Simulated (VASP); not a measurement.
# CaF2 in VASP: notebook

Runs on CaF2. Level: PBEsol. Tasks: single point.

All numbers are computed with VASP 6.6.1; they aren't measurements. Logs are shortened: lines on timing, memory, paths and dates and some standing lists are left out, and cuts for length are marked.

## Step 1: The cell of the first run

Symmetry: Fm-3m, No. 225, cubic system. The conventional cell has a = 5.462 Å, b = 5.462 Å, c = 5.462 Å, α = 90.00°, β = 90.00°, γ = 90.00°. Ca (site symmetry m-3m) has 8 F at 2.37 Å within 3.1 Å. F (site symmetry -43m) has 4 Ca at 2.37 Å and 6 F at 2.73 Å within 3.1 Å.

## Step 2: Single point, PBEsol

Contents of INCAR:

```
SYSTEM = CaF2
  PREC = Accurate
  ENCUT = 600
  EDIFF = 1E-6
  ISMEAR = 0
  SIGMA = 0.01
  LREAL = .False.
  LASPH = .True.
  NELM = 120
  ALGO = Normal
  ISIF = 2
  LWAVE = .False.
  LCHARG = .False.
  GGA = PS
  NBANDS = 19
  GGA_COMPAT = .False.
```

Contents of KPOINTS:

```
Automatic mesh
0
Gamma
  5 5 5
  0 0 0
```

Contents of POSCAR:

```
CaF2
1.0
    0.0000000000      2.7310000000      2.7310000000
    2.7310000000      0.0000000000      2.7310000000
    2.7310000000      2.7310000000      0.0000000000
Ca F
1 2
Direct
    0.0000000000      0.0000000000      0.0000000000
    0.2500000000      0.2500000000      0.2500000000
    0.7500000000      0.7500000000      0.7500000000
```

Potentials or basis: VASP PAW PBE potentials, release 64 (Ca_sv, F).

Command:

```console
cat potpaw_PBE.64/Ca_sv/POTCAR potpaw_PBE.64/F/POTCAR > POTCAR
mpirun -np 1 vasp_std > vasp.out
```

OUTCAR:

```text
SYSTEM = CaF2
   PREC = Accurate
   ENCUT = 600
   EDIFF = 1E-6
   ISMEAR = 0
   LREAL = .False.
   LASPH = .True.
   NELM = 120
   ISIF = 2
   GGA = PS

 ion  position               nearest neighbor table
   1  0.000  0.000  0.000-   3 2.37   3 2.37   3 2.37   2 2.37   3 2.37   2 2.37   2 2.37   2 2.37

   2  0.250  0.250  0.250-   1 2.37   1 2.37   1 2.37   1 2.37
   3  0.750  0.750  0.750-   1 2.37   1 2.37   1 2.37   1 2.37

  LATTYP: Found a face centered cubic cell.
 ALAT       =     5.4620000000

  Lattice vectors:

 A1 = (   0.0000000000,   2.7310000000,   2.7310000000)
 A2 = (   2.7310000000,   0.0000000000,   2.7310000000)
 A3 = (   2.7310000000,   2.7310000000,   0.0000000000)

Analysis of symmetry for initial positions (statically):
=====================================================================
 Subroutine PRICEL returns:
 Original cell was already a primitive cell.

 Routine SETGRP: Setting up the symmetry group for a
 face centered cubic supercell.

 Subroutine GETGRP returns: Found 48 space group operations
 (whereof 48 operations were pure point group operations)
 out of a pool of 48 trial point group operations.

The static configuration has the point symmetry O_h .

Analysis of symmetry for dynamics (positions and initial velocities):
=====================================================================
 Subroutine PRICEL returns:
 Original cell was already a primitive cell.

 Routine SETGRP: Setting up the symmetry group for a
 face centered cubic supercell.

 Subroutine GETGRP returns: Found 48 space group operations
 (whereof 48 operations were pure point group operations)
 out of a pool of 48 trial point group operations.

The dynamic configuration has the point symmetry O_h .

 Subroutine INISYM returns: Found 48 space group operations
 (whereof 48 operations are pure point group operations),
 and found     1 'primitive' translations

----------------------------------------------------------------------------------------

                                     Primitive cell

  volume of cell :      40.7376

  direct lattice vectors                    reciprocal lattice vectors
     0.000000000  2.731000000  2.731000000    -0.183083120  0.183083120  0.183083120
     2.731000000  0.000000000  2.731000000     0.183083120 -0.183083120  0.183083120
     2.731000000  2.731000000  0.000000000     0.183083120  0.183083120 -0.183083120

  length of vectors
[... 68 lines left out ...]
   NELM   =    120;   NELMIN=  2; NELMDL= -5     # of ELM steps
   EDIFF  = 0.1E-05   stopping-criterion for ELM
   LREAL  =      F    real-space projection
   EDIFFG = 0.1E-04   stopping-criterion for IOM
   NSW    =      0    number of steps for IOM
   IBRION =     -1    ionic relax: 0-MD 1-quasi-New 2-CG
   NFREE  =      0    steps in history (QN), initial steepest desc. (CG)
   ISIF   =      2    stress and relaxation
   ISYM   =      2    0-nonsym 1-usesym 2-fastsym
   POTIM  = 0.5000    time-step for ionic-motion
   TEBEG  =    0.0;   TEEND  =   0.0 temperature during run
   PSTRESS=    0.0 pullay stress
   NELECT =      24.0000    total number of electrons
   NUPDOWN=      -1.0000    fix difference up-down
   EMIN   =  10.00;   EMAX   =-10.00  energy-range for DOS
   EFERMI =   0.00;   METHOD = LEGACY
   ISMEAR =     0;   SIGMA  =   0.01  broadening in eV -4-tet -1-fermi 0-gaus
   EFERMI_NEDOS =   21; number of points for ismear=-14 and -15
   IALGO  =     38    algorithm
   IMIX   =      4    mixing-type and parameters
     AMIX     =   0.40;   BMIX     =  1.00
     AMIX_MAG =   1.60;   BMIX_MAG =  1.00
  volume/ion in A,a.u.               =      13.58        91.64
  Fermi-wavevector in a.u.,A,eV,Ry     =   1.372398  2.593457 25.626266  1.883477
  Thomas-Fermi vector in A             =   2.498009
   LORBIT       =      0    0 simple, 1 ext, 2 COOP (PROOUT), +10 PAW based schemes
   GGA     = PS    functional components
   LHFCALC =     F    Hartree Fock is set to
   AEXX    =    0.0000 exact exchange contribution
   IVDW    =     0    specifies the selected vdW correction
   LEPSILON=     F    determine dielectric tensor
   LRPA    =     F    only Hartree local field effects (RPA)
 non-spin polarized calculation
 Gauss-broadening in eV      SIGMA  =   0.01
  energy-cutoff  :      600.00
  volume of cell :       40.74
 maximum number of plane-waves:      1369
   NGX = 15   NGY = 15   NGZ = 15

 number of electron      23.9999989 magnetization

 Free energy of the ion-electron system (eV)
  ---------------------------------------------------
  ext. energy  EPLUGINS =         0.00000000
  ---------------------------------------------------
  free energy    TOTEN  =       -17.90244114 eV

  energy without entropy =      -17.90244114  energy(sigma->0) =      -17.90244114

 E-fermi :  -1.0730     XC(G=0):  -9.8973

 val. band max:       -1.1486238096   @ k =  -0.4000   0.4000   0.0000
 cond. band min:       6.0088885653   @ k =   0.0000   0.0000   0.0000
 fundamental gap:      7.1575123748
 Fermi energy:        -1.0729940516

 k-point     1 :       0.0000    0.0000    0.0000
  band No.  band energies     occupation
      1     -36.8955      2.00000
      2     -20.9081      2.00000
      3     -20.1184      2.00000
      4     -17.9200      2.00000
      5     -17.9200      2.00000
      6     -17.9200      2.00000
[... 197 lines left out ...]
      6     -17.4918      2.00000
[... 11 lines left out ...]
     18      11.8901      0.00000
     19      14.0300      0.00000

------------------------ aborting loop because EDIFF is reached ----------------------------------------

  FORCE on cell =-STRESS in cart. coord.  units (eV):
  Direction    XX          YY          ZZ          XY          YZ          ZX
  --------------------------------------------------------------------------------------
  -------------------------------------------------------------------------------------
  Total       -0.4226376     -0.4226376     -0.4226376      0.0000000      0.0000000     -0.0000000
  in kB      -16.6220139    -16.6220139    -16.6220139      0.0000000      0.0000000     -0.0000000
  external PRESSURE =     -16.6220139 kB  Pullay stress =       0.0000000 kB

 VOLUME and BASIS-vectors are now :
 -----------------------------------------------------------------------------
  energy-cutoff  :      600.00
  volume of cell :       40.74
      direct lattice vectors                 reciprocal lattice vectors
     0.000000000  2.731000000  2.731000000    -0.183083120  0.183083120  0.183083120
     2.731000000  0.000000000  2.731000000     0.183083120 -0.183083120  0.183083120
     2.731000000  2.731000000  0.000000000     0.183083120  0.183083120 -0.183083120

 POSITION                                       TOTAL-FORCE (eV/Angst)
 -----------------------------------------------------------------------------------
      0.00000      0.00000      0.00000        -0.000000     -0.000000     -0.000000
      1.36550      1.36550      1.36550        -0.000000     -0.000000     -0.000000
      4.09650      4.09650      4.09650         0.000000      0.000000      0.000000
 -----------------------------------------------------------------------------------
    total drift:                                0.000000     -0.000000      0.000000

  FREE ENERGIE OF THE ION-ELECTRON SYSTEM (eV)
  ---------------------------------------------------
  free  energy   TOTEN  =       -17.9024411373 eV

  energy  without entropy=      -17.9024411373  energy(sigma->0) =      -17.90244114
```

Wall time 6.5 s (1 thread of Intel Xeon 6975P-C (Granite Rapids), shared host); peak memory 0.18 GiB.

Results:

| Property | Result |
| --- | --- |
| Free energy | -17.9024 eV |
| Pressure | -1.7 GPa |
| Band gap on the k mesh | 7.16 eV (least direct gap 7.35 eV) |

Levels at points of the mesh, in eV from the valence-band top:
| k point | band 10 | band 11 | band 12 | band 13 | band 14 | band 15 |
| --- | --- | --- | --- | --- | --- | --- |
| (0.00, 0.00, 0.00) | -0.20 | -0.20 | -0.20 | 7.16 | 9.19 | 9.19 |

Caveat: the PAW data sets were made with another functional, which shifts forces and pressure a little; an odd mesh through Γ misses points on the zone boundary, where band edges can lie.

## Step 3: Single point, PBEsol

Contents of INCAR:

```
PREC = Accurate
ENCUT = 600
EDIFF = 1E-6
ISMEAR = 0
SIGMA = 0.01
LREAL = F
LASPH = T
NELM = 120
ALGO = Normal
ISIF = 2
LWAVE = F
LCHARG = F
GGA = PS
NBANDS = 19
GGA_COMPAT = F
```

Contents of KPOINTS:

```
Automatic mesh
0
Gamma
  5 5 5
```

Edit POSCAR of step 2 so:

```diff
@@ -10,2 +10,2 @@
     0.2500000000      0.2500000000      0.2500000000
-    0.7500000000      0.7500000000      0.7500000000
+    0.7463383376      0.7536616624      0.7463383376
```

Potentials or basis: VASP PAW PBE potentials, release 64 (Ca_sv, F).

Command:

```console
cat potpaw_PBE.64/Ca_sv/POTCAR potpaw_PBE.64/F/POTCAR > POTCAR
mpirun -np 1 vasp_std > vasp.out
```

OUTCAR:

```text
PREC = Accurate
   ENCUT = 600
   EDIFF = 1E-6
   ISMEAR = 0
   LREAL = F
   LASPH = T
   NELM = 120
   ISIF = 2
   GGA = PS

 ion  position               nearest neighbor table
   1  0.000  0.000  0.000-   3 2.35   3 2.35   2 2.37   2 2.37   2 2.37   2 2.37   3 2.38   3 2.38

   2  0.250  0.250  0.250-   1 2.37   1 2.37   1 2.37   1 2.37
   3  0.746  0.754  0.746-   1 2.35   1 2.35   1 2.38   1 2.38

  LATTYP: Found a face centered cubic cell.
 ALAT       =     5.4620000000

  Lattice vectors:

[... 193 lines left out ...]
      5     -17.9195      2.00000
      6     -17.9190      2.00000
[... 505 lines left out ...]
      6     -17.4905      2.00000
[... 11 lines left out ...]
     18      11.8897      0.00000
     19      14.0295      0.00000

 [... further k-points ...]
[... 5 lines left out ...]
  --------------------------------------------------------------------------------------
  -------------------------------------------------------------------------------------
  Total       -0.4222879     -0.4200665     -0.4222879     -0.0000000      0.0000000     -0.0449194
  in kB      -16.6082592    -16.5208923    -16.6082592     -0.0000000      0.0000000     -1.7666475
  external PRESSURE =     -16.5791369 kB  Pullay stress =       0.0000000 kB

 VOLUME and BASIS-vectors are now :
 -----------------------------------------------------------------------------
  energy-cutoff  :      600.00
  volume of cell :       40.74
      direct lattice vectors                 reciprocal lattice vectors
     0.000000000  2.731000000  2.731000000    -0.183083120  0.183083120  0.183083120
     2.731000000  0.000000000  2.731000000     0.183083120 -0.183083120  0.183083120
     2.731000000  2.731000000  0.000000000     0.183083120  0.183083120 -0.183083120

 POSITION                                       TOTAL-FORCE (eV/Angst)
 -----------------------------------------------------------------------------------
      0.00000      0.00000      0.00000        -0.000000     -0.041543     -0.000000
      1.36550      1.36550      1.36550         0.000000     -0.046358      0.000000
      4.09650      4.07650      4.09650         0.000000      0.087902      0.000000
 -----------------------------------------------------------------------------------
    total drift:                               -0.000000     -0.000096     -0.000000

  FREE ENERGIE OF THE ION-ELECTRON SYSTEM (eV)
  ---------------------------------------------------
  free  energy   TOTEN  =       -17.9015664634 eV

  energy  without entropy=      -17.9015664634  energy(sigma->0) =      -17.90156646
```

stdout:

```text
POSCAR found type information on POSCAR CaF
 POSCAR found :  2 types and       3 ions
 scaLAPACK will be used
 -----------------------------------------------------------------------------
|                                                                             |
|                                                                             |
|     You enforced a specific xc type in the INCAR file but a different       |
|     I HOPE YOU KNOW WHAT YOU ARE DOING!                                     |
|                                                                             |
 -----------------------------------------------------------------------------

 LDA part: xc-table for (Slater+PW92), standard interpolation
 POSCAR, INCAR and KPOINTS ok, starting setup
 FFT: planning ... GRIDC
 FFT: planning ... GRID_SOFT
 FFT: planning ... GRID
 WAVECAR not read
 entering main loop
```

Run time: 11 s. Hardware: 1 thread of Intel Xeon 6975P-C (Granite Rapids), shared host; peak memory 0.18 GiB.

Results:

```
Free energy            : -17.9016 eV
Pressure               : -1.7 GPa
Largest force          : 0.088 eV/Å
Band gap on the k mesh : 7.15 eV (least direct gap 7.35 eV)
```

Forces on the atoms (eV/Å):
```
Ca   0.000 -0.042  0.000
F    0.000 -0.046  0.000
F    0.000  0.088  0.000
```

Caveat: the PAW data sets were made with another functional, which shifts forces and pressure a little; an odd mesh through Γ misses points on the zone boundary, where band edges can lie. Expect the measured gap to be larger: semilocal functionals such as PBEsol lack the derivative discontinuity.
